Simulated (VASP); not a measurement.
AlCu3: relaxation of cell and atoms with PBEsol

The system is AlCu3.

```xyz
4
Lattice="0.0000 2.8835 2.8835 2.8835 0.0000 2.8835 2.8835 2.8835 0.0000" Properties=species:S:1:pos:R:3 pbc="T T T"
Al    0.0000    0.0000    0.0000
Cu    2.8835    2.8835    2.8835
Cu    1.4417    1.4417    1.4417
Cu    4.3252    4.3252    4.3252
```

```
Program                : VASP 6.6.1
Task                   : relaxation of cell and atoms
Functional             : PBEsol
Potentials or basis    : VASP PAW PBE potentials, release 64 (Al, Cu)
Cutoff                 : 600 eV
k mesh                 : 12 × 12 × 12
Occupations            : fermi-dirac, width 0.15 eV
Spin                   : no spin polarisation
Dipole correction      : no
Further INCAR settings : ALGO = Normal; EDIFF = 1e-07; IBRION = 2; EDIFFG = -0.001; NSW = 80; ISIF = 3
```

The relaxed volume is 12.04 Å³/atom. The relaxed cell is a = 4.084 Å, b = 4.084 Å, c = 4.084 Å, α = 60.00°, β = 60.00°, γ = 60.00° and the space group after relaxing (to 0.1 Å) is Fm-3m (No. 225). The energy gained by relaxing is 0.1 meV/atom. The ionic steps are 12 and the pressure after relaxing is 0.0 GPa. The band gap on the k mesh is zero (bands 18 and 19 overlap by 5.86 eV).

The path:
```tsv
step	energy change (eV)	largest force (eV/Å)	pressure (GPa)	volume (Å³)
1	0.0000	0.0000	0.67	47.95
2	-0.0003	0.0000	-0.40	48.30
3	-0.0004	0.0000	0.02	48.16
4	-0.0004	0.0000	0.03	48.17
5	-0.0004	0.0000	-0.21	48.23
6	-0.0004	0.0000	-0.04	48.17
7	-0.0004	0.0000	-0.05	48.17
8	-0.0004	0.0000	0.01	48.15
9	-0.0004	0.0000	0.04	48.15
10	-0.0004	0.0000	0.06	48.16
11	-0.0004	0.0000	0.04	48.17
12	-0.0004	0.0000	0.00	48.17
```

Final structure:
```xyz
4
Lattice="0.0000 2.8878 2.8878 2.8878 0.0000 2.8878 2.8878 2.8878 0.0000" Properties=species:S:1:pos:R:3 pbc="T T T"
Al    0.0000    0.0000    0.0000
Cu    2.8878    2.8878    2.8878
Cu    1.4439    1.4439    1.4439
Cu    4.3318    4.3318    4.3318
```

Levels at points of the mesh, in eV from the Fermi level:
```
           k point  band 14  band 15  band 16  band 17  band 18  band 19  band 20  band 21  band 22
(0.00, 0.00, 0.00)    -2.65    -2.53    -2.53     3.71     3.71     3.71     4.12     4.12     4.12
(0.50, 0.00, 0.00)    -2.64    -2.49    -2.49    -2.20     2.63     2.63     2.88     2.88     3.59
(0.50, 0.50, 0.00)    -2.40    -2.40    -2.35    -2.20    -2.20    -2.15     1.94     2.30    10.86
```

Wall time 9.3 min on 1 thread of Intel(R) Xeon(R) Platinum 8488C (Sapphire Rapids) (shared host), peak memory 0.25 GiB.

Caveat: the PAW data sets were made with another functional, which shifts forces and pressure a little.
